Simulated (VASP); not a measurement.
Here is a VASP 6.6.1 calculation.

POSCAR

```
PtSe2
1.0
    3.7240000000      0.0000000000      0.0000000000
   -1.8620000000      3.2250786037      0.0000000000
    0.0000000000      0.0000000000      5.0620000000
Pt Se
1 2
Direct
    0.0000000000      0.0000000000      0.0000000000
    0.6666666667      0.3333333333      0.7500000000
    0.3333333333      0.6666666667      0.2500000000
```

INCAR.step1

```
PREC = Accurate ; ENCUT = 600
ISMEAR = -1 ; SIGMA = 0.05
LREAL = False ; LASPH = True
NELM = 150 ; LMAXMIX = 4
LDAU = True ; LDAUTYPE = 2
LDAUL = 2 -1 ; LDAUU = 6 0
LDAUJ = 0 0 ; GGA = PE
ALGO = Normal ; EDIFF = 1E-4
LWAVE = True ; LCHARG = False
```

INCAR.step2

```
PREC = Accurate ; ENCUT = 600
EDIFF = 1E-6 ; ISMEAR = -1
SIGMA = 0.05 ; LREAL = False
LASPH = True ; NELM = 150
ALGO = Normal ; ISIF = 3
LWAVE = False ; LCHARG = False
LMAXMIX = 4 ; LDAU = True
LDAUTYPE = 2 ; LDAUL = 2 -1
LDAUU = 6 0 ; LDAUJ = 0 0
LDAUPRINT = 1 ; METAGGA = R2SCAN
LMIXTAU = True ; IBRION = 2
NSW = 60 ; EDIFFG = -0.01
ISTART = 1
```

KPOINTS

```
regular mesh
0
Gamma
  8 8 5
```

Potentials or basis: VASP PAW PBE potentials, release 64 (Pt, Se).

Run with:

```sh
$ cat potpaw_PBE.64/Pt/POTCAR potpaw_PBE.64/Se/POTCAR > POTCAR
$ cp INCAR.step1 INCAR
$ mpirun -np 1 vasp_std > vasp.out
$ cp INCAR.step2 INCAR
$ mpirun -np 1 vasp_std > vasp.out
```

**Question.** What does it give for the space group after relaxing (to 0.1 Å)?

**Answer.** P-3m1 (No. 164).

**Question.** Predict the relaxed volume.

**Answer.** 23.14 Å³/atom.

**Question.** Estimate the relaxed cell.

**Answer.** a = 3.662 Å, b = 3.662 Å, c = 5.976 Å, α = 90.00°, β = 90.00°, γ = 120.00°.

**Question.** What does it give for the band gap on the k mesh?

**Answer.** 0.64 eV (least direct gap 1.12 eV).

Eigenvalues of the final occupation matrices:
```tsv
site	spin	trace	eigenvalues
site 1 d	1	4.26	0.70 0.70 0.95 0.95 0.95
site 1 d	2	4.26	0.70 0.70 0.95 0.95 0.95
```

Caveat: a cell axis changed by over 15 % at a fixed basis, so the end point is rough; the PAW data sets were made with another functional, which shifts forces and pressure a little; spin-orbit coupling is left out, which moves the levels of the heavy elements. A k mesh can miss the band edges.

Timing: the r2SCAN+U cell relaxation behind this (3 atoms in its input) needed 12 min on one MPI rank of Intel Xeon 6975P-C (Granite Rapids). The host was shared, so the time is rough.
